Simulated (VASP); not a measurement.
Set up this calculation in VASP 6.6.1, as the native input.

- Task: single point
- Functional: PBE
- Potentials or basis: VASP PAW PBE potentials, release 64 (Mg_sv, O)
- Cutoff: 840 eV
- k mesh: 8 × 8 × 8
- Occupations: gaussian, width 0.1 eV
- Spin: no spin polarisation
- Dipole correction: no
- Further INCAR settings: ALGO = Normal; EDIFF = 1e-06; NBANDS = 31

The structure of MgO2 lies in POSCAR:

```
MgO2
1.0
   -2.0093401352      2.0093401352      2.3807203008
    2.0093401352     -2.0093401352      2.3807203008
    2.0093401352      2.0093401352     -2.3807203008
Mg O
2 4
Direct
    0.2500000000      0.2500000000      0.0000000000
    0.7500000000      0.7500000000      0.0000000000
    0.1239132436      0.6239132436      0.7478264872
    0.6239132436      0.8760867564      0.5000000000
    0.8760867564      0.3760867564      0.2521735128
    0.3760867564      0.1239132436      0.5000000000
```

The input as run:

INCAR

```
PREC = Accurate ; ENCUT = 840
EDIFF = 1E-6 ; ISMEAR = 0
SIGMA = 0.1 ; LREAL = False
LASPH = True ; NELM = 120
ALGO = Normal ; ISIF = 2
LWAVE = False ; LCHARG = False
GGA = PE ; NBANDS = 31
GGA_COMPAT = False
```

KPOINTS

```
regular mesh
0
Gamma
  8 8 8
```

Potentials or basis: VASP PAW PBE potentials, release 64 (Mg_sv, O).

Launch:

```console
$ cat potpaw_PBE.64/Mg_sv/POTCAR potpaw_PBE.64/O/POTCAR > POTCAR
$ mpirun -np 1 vasp_std > vasp.out
```

Results of the run:

```json
{"Pressure": "94.7 GPa", "Largest force": "0.161 eV/Å", "Band gap on the k mesh": "3.75 eV (least direct gap 4.72 eV)"}
```

Caveat: the cell stands under pressure.

It took 100 s on 1 thread of Intel(R) Xeon(R) Platinum 8259CL CPU @ 2.50GHz (Skylake/Cascade Lake), on a shared host, peak memory 0.26 GiB.
